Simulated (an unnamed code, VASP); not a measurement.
WF2: VASP beside the unnamed code

File INCAR:

```
SYSTEM = WF2
PREC = Accurate
ENCUT = 600
EDIFF = 1E-7
ISMEAR = 0
SIGMA = 0.02
LREAL = .FALSE.
LASPH = .TRUE.
NELM = 150
ALGO = Normal
ISIF = 3
LWAVE = .FALSE.
LCHARG = .FALSE.
LMAXMIX = 4
LDAU = .TRUE.
LDAUTYPE = 2
LDAUL = 2 -1
LDAUU = 6.2 0
LDAUJ = 0 0
LDAUPRINT = 1
GGA = PE
IBRION = 2
NSW = 100
EDIFFG = -0.01
```

The input KPOINTS:

```
Automatic mesh
0
G
  10 10 10
  0 0 0
```

The input POSCAR:

```
WF2
1.0
    0.0000000000      2.6797043382      2.6797043382
    2.6797043382      0.0000000000      2.6797043382
    2.6797043382      2.6797043382      0.0000000000
W F
1 2
Direct
    0.0000000000      0.0000000000      0.0000000000
    0.2500000000      0.2500000000      0.2500000000
    0.7500000000      0.7500000000      0.7500000000
```

Input for the unnamed code:

```yaml
crystal:
  lattice:
    - [0.0, 2.6797043361, 2.6797043361]
    - [2.6797043361, 0.0, 2.6797043361]
    - [2.6797043361, 2.6797043361, 0.0]
  atoms:
    - { symbol: W, position: [0.0, 0.0, 0.0] }
    - { symbol: F, position: [0.25, 0.25, 0.25] }
    - { symbol: F, position: [0.75, 0.75, 0.75] }
basis:
  ecutwfc: 420
kpoints:
  mp_grid: { grid: [10, 10, 10] }
hamiltonian:
  xc: pbe
  hubbard: { sites: [{ species: W, l: d, u_eff: 6.2 }] }
scf:
  occupations: { method: gaussian, width: 0.02 }
output:
  forces: true
  stress: true
  eigenvalues: true
  write_density: true
  write_potential: true
  elf: true
  volumetric_format: npy
relax:
  adjacent_minimum: "off"
  f_tol: 0.01
  max_steps: 80
  cell: { stress_tol: 0.05 }
```

Alike in both runs: task relaxation of cell and atoms; functional PBE; k mesh 10 × 10 × 10; occupations gaussian, width 0.02 eV; no spin polarisation; Hubbard terms W d U = 6.2 eV.

|  | VASP | unnamed code |
| --- | --- | --- |
| version | VASP 6.6.1 | unnamed code |
| potentials or method | VASP PAW PBE potentials, release 64 (W_sv, F) | scalar-relativistic, plane waves, PAW |
| plane-wave cutoff (eV) | 600 | 420 |
| valence electrons in the cell | 28 | 28 |

The unnamed code gave:

```
relaxed volume (Å³/atom)                                                      : 12.83
relaxed length of the cell vector where the two differ most in proportion (Å) : 3.790
```

Estimate VASP's values.

relaxed volume (Å³/atom): 12.85; relaxed length of the cell vector where the two differ most in proportion (Å): 3.792.

The programs project onto different local orbitals, so the same U acts differently, and such runs can settle in different states.

Spin-orbit coupling is off throughout.

Cost of the runs:

|  | VASP | unnamed code |
| --- | --- | --- |
| wall time | not given | 10 s |
| run on | 1 core | 1 thread |
| processor | Intel Xeon Platinum 8259CL (Skylake/Cascade Lake) | AMD EPYC (Zen 3) |
| launch command | `mpirun -np 1 vasp_std > vasp.out` | `dft run input.yaml --threads 1 --pin off --max-ram 2560MiB --backend cpu --events-out ev --progress --plain --runs-dir out` |

Each run was timed once on a host shared with other jobs, which can slow it. The unnamed code's time covers its whole relaxation, of 2 steps. The unnamed code was a development build. These times show the scale of the cost.
